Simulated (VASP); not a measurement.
# AlN in VASP: single point with PBE

Aim: the single point of AlN with PBE.

Program: VASP 6.6.1. These are calculated values, not measurements. Logs are shortened: lines on timing, memory, paths and dates and some standing lists are left out, and cuts for length are marked.

## (1) The cell of the first run

The cell holds a slab with vacuum, 8 atoms: a = 3.131 Å, b = 5.014 Å, c = 17.615 Å, α = 90.00°, β = 90.00°, γ = 90.00°.

## (2) Single point, PBE

INCAR

```
SYSTEM = AlN
  PREC = Accurate
  ENCUT = 520
  EDIFF = 1E-6
  ISMEAR = 0
  SIGMA = 0.03
  LREAL = .FALSE.
  LASPH = .TRUE.
  NELM = 120
  ALGO = Normal
  ISIF = 2
  LWAVE = .FALSE.
  LCHARG = .TRUE.
  LDIPOL = .TRUE.
  IDIPOL = 3
  DIPOL = 0.5 0.5 0.500
  GGA = PE
  LELF = .TRUE.
  LVHAR = .TRUE.
  LVACPOTAV = .TRUE.
  NBANDS = 26
  GGA_COMPAT = .FALSE.
  NELMDL = -8
```

KPOINTS

```
regular mesh
0
G
  8 6 1
  0 0 0
```

POSCAR

```
AlN
1.0
    3.1309443649      0.0000000000      0.0000000000
    0.0000000000      5.0135379219      0.0000000000
    0.0000000000      0.0000000000     17.6152843436
Al N
4 4
Direct
    0.5000000000     -0.0202100120      0.4158174443
    0.0000000000      0.5059194651      0.4392022754
    1.0000000000      0.0059194779      0.5607977210
    0.5000000000      0.4797900776      0.5841825678
    0.5000000000      0.6294445323      0.4000780118
    0.0000000000      0.1308459385      0.4477526924
    1.0000000000      0.6308459605      0.5522472811
    0.5000000000      0.1294445601      0.5999220062
```

Potentials or basis: VASP PAW PBE potentials, release 64 (Al, N).

Started as:

```bash
> cat potpaw_PBE.64/Al/POTCAR potpaw_PBE.64/N/POTCAR > POTCAR
> mpirun -np 1 vasp_std > vasp.out
```

OUTCAR:

```text
SYSTEM = AlN
   PREC = Accurate
   ENCUT = 520
   EDIFF = 1E-6
   ISMEAR = 0
   LREAL = .FALSE.
   LASPH = .TRUE.
   NELM = 120
   ISIF = 2
   GGA = PE
   NELMDL = -8

 ion  position               nearest neighbor table
   1  0.500  0.980  0.416-   5 1.78   6 1.83   6 1.83   2 2.87   2 2.87   3 3.00   3 3.00   2 3.09
                             2 3.09
   2  0.000  0.506  0.439-   5 1.82   5 1.82   6 1.89   7 2.09   1 2.87   1 2.87   4 3.00   4 3.00
                             1 3.09   1 3.09   3 3.30   3 3.30
   3  0.000  0.006  0.561-   8 1.82   8 1.82   7 1.89   6 2.09   4 2.87   4 2.87   1 3.00   1 3.00
                             4 3.09   4 3.09   2 3.30   2 3.30
   4  0.500  0.480  0.584-   8 1.78   7 1.83   7 1.83   3 2.87   3 2.87   2 3.00   2 3.00   3 3.09
                             3 3.09
   5  0.500  0.629  0.400-   1 1.78   2 1.82   2 1.82
   6  0.000  0.131  0.448-   1 1.83   1 1.83   2 1.89   3 2.09
   7  0.000  0.631  0.552-   4 1.83   4 1.83   3 1.89   2 2.09
   8  0.500  0.129  0.600-   4 1.78   3 1.82   3 1.82

  LATTYP: Found a simple orthorhombic cell.
 ALAT       =     3.1309443649
 B/A-ratio  =     1.6012861736
 C/A-ratio  =     5.6261888717

  Lattice vectors:

 A1 = (   3.1309443649,   0.0000000000,   0.0000000000)
 A2 = (   0.0000000000,   5.0135379219,   0.0000000000)
 A3 = (   0.0000000000,   0.0000000000,  17.6152843436)

Analysis of symmetry for initial positions (statically):
=====================================================================
 Subroutine PRICEL returns:
 Original cell was already a primitive cell.

 Routine SETGRP: Setting up the symmetry group for a
 simple orthorhombic supercell.

 Subroutine GETGRP returns: Found  4 space group operations
 (whereof  2 operations were pure point group operations)
 out of a pool of  8 trial point group operations.

The static configuration has the point symmetry C_1h.
 The point group associated with its full space group is C_2v.

Analysis of symmetry for dynamics (positions and initial velocities):
=====================================================================
 Subroutine PRICEL returns:
 Original cell was already a primitive cell.

 Routine SETGRP: Setting up the symmetry group for a
[... 119 lines left out ...]
   NFREE  =      0    steps in history (QN), initial steepest desc. (CG)
   ISIF   =      2    stress and relaxation
   ISYM   =      2    0-nonsym 1-usesym 2-fastsym
   POTIM  = 0.5000    time-step for ionic-motion
   TEBEG  =    0.0;   TEEND  =   0.0 temperature during run
   PSTRESS=    0.0 pullay stress
   NELECT =      32.0000    total number of electrons
   NUPDOWN=      -1.0000    fix difference up-down
   EMIN   =  10.00;   EMAX   =-10.00  energy-range for DOS
   EFERMI =   0.00;   METHOD = LEGACY
   ISMEAR =     0;   SIGMA  =   0.03  broadening in eV -4-tet -1-fermi 0-gaus
   EFERMI_NEDOS =   21; number of points for ismear=-14 and -15
   IALGO  =     38    algorithm
   IMIX   =      4    mixing-type and parameters
     AMIX     =   0.40;   BMIX     =  1.00
     AMIX_MAG =   1.60;   BMIX_MAG =  1.00
  volume/ion in A,a.u.               =      34.56       233.25
  Fermi-wavevector in a.u.,A,eV,Ry     =   0.797790  1.507604  8.659677  0.636468
  Thomas-Fermi vector in A             =   1.904575
   LORBIT       =      0    0 simple, 1 ext, 2 COOP (PROOUT), +10 PAW based schemes
   GGA     = PE    functional components
   LHFCALC =     F    Hartree Fock is set to
   AEXX    =    0.0000 exact exchange contribution
   IVDW    =     0    specifies the selected vdW correction
   LEPSILON=     F    determine dielectric tensor
   LRPA    =     F    only Hartree local field effects (RPA)
 non-spin polarized calculation
 Gauss-broadening in eV      SIGMA  =   0.03
  energy-cutoff  :      520.00
  volume of cell :      276.51
 maximum number of plane-waves:      7486
 NGX is ok and might be reduce to    24
   NGX = 11   NGY = 19   NGZ = 65

 dipolmoment           0.000000      0.000000     -0.000000 electrons x Angstroem

 number of electron      31.9999995 magnetization

 dipolmoment           0.000000      0.000000      0.000000 electrons x Angstroem

 Free energy of the ion-electron system (eV)
  ---------------------------------------------------
  ext. energy  EPLUGINS =         0.00000000
  ---------------------------------------------------
  free energy    TOTEN  =       -55.67983762 eV

  energy without entropy =      -55.67983762  energy(sigma->0) =      -55.67983762

 E-fermi :  -1.8283     XC(G=0):  -4.1313

 val. band max:       -2.0277092615   @ k =   0.1250   0.0000   0.0000
 cond. band min:       0.5301620494   @ k =   0.0000   0.0000   0.0000
 fundamental gap:      2.5578713109
 Fermi energy:        -1.8282862621

 k-point     1 :       0.0000    0.0000    0.0000
  band No.  band energies     occupation
      1     -17.0355      2.00000
      2     -15.9241      2.00000
      3     -14.8005      2.00000
      4     -14.2979      2.00000
      5      -7.8042      2.00000
      6      -6.5750      2.00000
[... 569 lines left out ...]
     25       7.1714      0.00000
     26       7.1714      0.00000

------------------------ aborting loop because EDIFF is reached ----------------------------------------

  FORCE on cell =-STRESS in cart. coord.  units (eV):
  Direction    XX          YY          ZZ          XY          YZ          ZX
  --------------------------------------------------------------------------------------
  -------------------------------------------------------------------------------------
  Total        5.6352647      4.0810747     -0.0916755      0.0000000      0.0000000      0.0000000
  in kB       32.6524361     23.6469870     -0.5311956      0.0000000      0.0000000      0.0000000
  external PRESSURE =      18.5894091 kB  Pullay stress =       0.0000000 kB

 VOLUME and BASIS-vectors are now :
 -----------------------------------------------------------------------------
  energy-cutoff  :      520.00
  volume of cell :      276.51
      direct lattice vectors                 reciprocal lattice vectors
     3.130944365  0.000000000  0.000000000     0.319392453  0.000000000  0.000000000
     0.000000000  5.013537922  0.000000000     0.000000000  0.199459945  0.000000000
     0.000000000  0.000000000 17.615284344     0.000000000  0.000000000  0.056768882

 POSITION                                       TOTAL-FORCE (eV/Angst)
 -----------------------------------------------------------------------------------
      1.56547      4.91221      7.32474         0.000000      0.011138      0.010689
      0.00000      2.53645      7.73667         0.000000     -0.011351      0.011197
      0.00000      0.02968      9.87861         0.000000     -0.011351     -0.011197
      1.56547      2.40545     10.29054         0.000000      0.011138     -0.010689
      1.56547      3.15574      7.04749         0.000000     -0.005261      0.001530
      0.00000      0.65600      7.88729         0.000000      0.005474     -0.009090
      0.00000      3.16277      9.72799         0.000000      0.005474      0.009090
      1.56547      0.64898     10.56780         0.000000     -0.005261     -0.001530
 -----------------------------------------------------------------------------------
    total drift:                                0.000000      0.000249      0.000106

  FREE ENERGIE OF THE ION-ELECTRON SYSTEM (eV)
  ---------------------------------------------------
  free  energy   TOTEN  =       -55.6798376240 eV

  energy  without entropy=      -55.6798376240  energy(sigma->0) =      -55.67983762

 vacuum level on the upper side and lower side of the slab         3.657         3.657
```

OSZICAR:

```text
N       E                     dE             d eps       ncg     rms          rms(c)
DAV:   1     0.232119322980E+03    0.23212E+03   -0.11929E+04  1040   0.947E+02
DAV:   2    -0.250578131128E+02   -0.25718E+03   -0.24049E+03  1554   0.219E+02
DAV:   3    -0.672069767142E+02   -0.42149E+02   -0.41648E+02  1342   0.940E+01
[... 18 lines left out ...]
DAV:  22    -0.556797015543E+02   -0.59761E-04   -0.39263E-06  1226   0.937E-03    0.341E-03
DAV:  23    -0.556798204969E+02   -0.11894E-03   -0.12485E-05  1076   0.111E-02    0.194E-03
DAV:  24    -0.556798328929E+02   -0.12396E-04   -0.86387E-07   990   0.393E-03    0.946E-04
DAV:  25    -0.556798369102E+02   -0.40173E-05   -0.28261E-07   806   0.225E-03    0.298E-04
DAV:  26    -0.556798376240E+02   -0.71374E-06   -0.85289E-08   890   0.129E-03
   1 F= -.55679838E+02 E0= -.55679838E+02  d E =-.461071E-22
```

Run time: 2.7 min. Hardware: 1 thread of Intel Xeon Platinum 8375C at 2.90GHz (Ice Lake), shared host; peak memory 0.41 GiB.

What came out:

```
Free energy            : -55.6798 eV
Largest force          : 0.016 eV/Å
Band gap on the k mesh : 2.56 eV (least direct gap 2.64 eV)
```

Forces on the atoms (eV/Å):
```
Al   0.000  0.011  0.011
Al   0.000 -0.011  0.011
Al   0.000 -0.011 -0.011
Al   0.000  0.011 -0.011
N    0.000 -0.005  0.002
N    0.000  0.005 -0.009
N    0.000  0.005  0.009
N    0.000 -0.005 -0.002
```
